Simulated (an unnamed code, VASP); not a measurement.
GaN: VASP beside the unnamed code

```
CELL_PARAMETERS angstrom
4.57960 -0.19042 0.01752
0.19042 -4.42955 -0.04928
-0.01752 -0.04928 -4.54616
ATOMIC_POSITIONS crystal
Ga 0.00789 0.99453 0.99577
Ga 0.49279 0.50154 0.99454
Ga 0.49908 0.00154 0.49879
Ga 0.99961 0.50186 0.50820
N 0.75373 0.75215 0.75092
N 0.24728 0.24728 0.75586
N 0.24326 0.75827 0.25001
N 0.75635 0.24284 0.24593
```

Change from the starting cell: all atoms moved at random (sigma 0.03 Å a component), cell strained at random (sigma 0.03).

Alike in both runs: task single point; functional PBE; k mesh 6 × 6 × 6; occupations gaussian, width 0.05 eV; no spin polarisation.

```csv
,VASP,unnamed code
version,VASP 6.6.1,unnamed code
potentials or method,"VASP PAW PBE potentials, release 64 (Ga_d, N), cutoff 520 eV","scalar-relativistic, plane waves, PAW"
valence electrons in the cell,72,72
```

|  | VASP | unnamed code | unnamed code less VASP |
| --- | --- | --- | --- |
| gap on the k mesh at the Fermi level (eV) | 1.28 | 1.28 | -0.003 |
| least direct gap on the mesh (eV) | 1.28 | 1.28 | -0.003 |
| pressure (GPa) | 5.8 | 5.8 | -0.02 |
| traceless stress, the component that is largest in VASP (GPa) | 15.83 | 15.88 | +0.052 |
| rms of the force components (eV/Å) | 0.721 | 0.732 | +0.0108 |

Atom by atom the forces differ by 0.013 eV/Å (rms over components). The functional is the same, so the differences come from potentials, cutoffs and numerics.

Time and hardware:

- unnamed code: 28 s of wall time on 1 thread of an Intel Xeon 6975P-C (Granite Rapids), started by `dft run input.yaml --threads 1 --pin off --max-ram 2560MiB --backend cpu --events-out ev --progress --plain --runs-dir out`.

Each run was timed once on a host shared with other jobs, which can slow it. A time includes anything else that the run computed. The unnamed code was a development build. These times show the scale of the cost.
